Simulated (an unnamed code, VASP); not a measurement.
## HgTe: VASP beside the unnamed code

File INCAR:

```
SYSTEM = HgTe
PREC = Accurate ; ENCUT = 520
EDIFF = 1E-7 ; ISMEAR = 0
SIGMA = 0.15 ; LREAL = .False.
LASPH = .True. ; NELM = 80
ALGO = Normal ; ISIF = 2
LWAVE = .False. ; LCHARG = .False.
GGA = PE ; NBANDS = 36
```

KPOINTS

```
regular mesh
0
Gamma
  16 16 6
  0 0 0
```

File POSCAR:

```
HgTe
1.0
    3.0715781730     -3.0715781730      0.0000000000
    3.0715781730      0.0000000000     -3.0715781730
    7.2978568843      7.2978568843      7.2978568843
Hg Te
3 3
Direct
    0.3333333333      0.3333333333      0.4910216163
    0.6666666667      0.6666666667      0.2104298186
    1.0000000000      0.0000000000      0.7716134139
    0.6666666667      0.6666666667      0.6313175151
    1.0000000000      0.0000000000      0.3507257174
    0.3333333333      0.3333333333      0.0701339198
```

Input for the unnamed code:

```yaml
crystal:
  lattice:
    - [3.071578173, -3.071578173, 0.0]
    - [3.071578173, 0.0, -3.071578173]
    - [7.2978568843, 7.2978568843, 7.2978568843]
  atoms:
    - { symbol: Hg, position: [0.3333333333, 0.3333333333, 0.4910216163] }
    - { symbol: Hg, position: [0.6666666667, 0.6666666667, 0.2104298186] }
    - { symbol: Hg, position: [1.0, 0.0, 0.7716134139] }
    - { symbol: Te, position: [0.6666666667, 0.6666666667, 0.6313175151] }
    - { symbol: Te, position: [1.0, 0.0, 0.3507257174] }
    - { symbol: Te, position: [0.3333333333, 0.3333333333, 0.0701339198] }
basis:
  ecutwfc: 420
kpoints:
  mp_grid: { grid: [16, 16, 6] }
hamiltonian:
  xc: pbe
scf:
  occupations: { method: gaussian, width: 0.15 }
output:
  forces: true
  stress: true
  eigenvalues: true
```

Alike in both runs: task single point; functional PBE; k mesh 16 × 16 × 6; occupations gaussian, width 0.15 eV; no spin polarisation.

```csv
,VASP,unnamed code
version,VASP 6.6.1,unnamed code
potentials or method,"VASP PAW PBE potentials, release 64 (Hg, Te), cutoff 520 eV","scalar-relativistic, plane waves, PAW"
valence electrons in the cell,54,108
```

```csv
,VASP,unnamed code,unnamed code less VASP
gap on the k mesh at the Fermi level (eV),none,none,-
pressure (GPa),-1.2,-1.2,-0.06
"traceless stress, the component that is largest in VASP (GPa)",-0.37,-0.37,0.000
rms of the force components (eV/Å),0.174,0.175,+0.0015
```

Atom by atom the forces differ by 0.005 eV/Å (rms over components). A gap of «none» marks a metal or a gap that the smearing closes. With one functional, cell and mesh, what is left measures potentials, basis and numerics. VASP's potentials hold 54 valence electrons a cell and the unnamed code's 108, so a difference there can come from the potentials and not from the codes.

Neither program's run includes spin-orbit coupling.

Time and hardware:

- unnamed code: 67 s of wall time on 2 threads of an AMD EPYC 7B13 (Zen 3), started by `dft run input.yaml --threads 2 --pin off --max-ram 5120MiB --backend cpu --events-out ev --progress --plain --runs-dir out`.

Each time is that of a single run on a shared host, so it is rough. A run may also have computed things that aren't shown. The unnamed code was a development build.
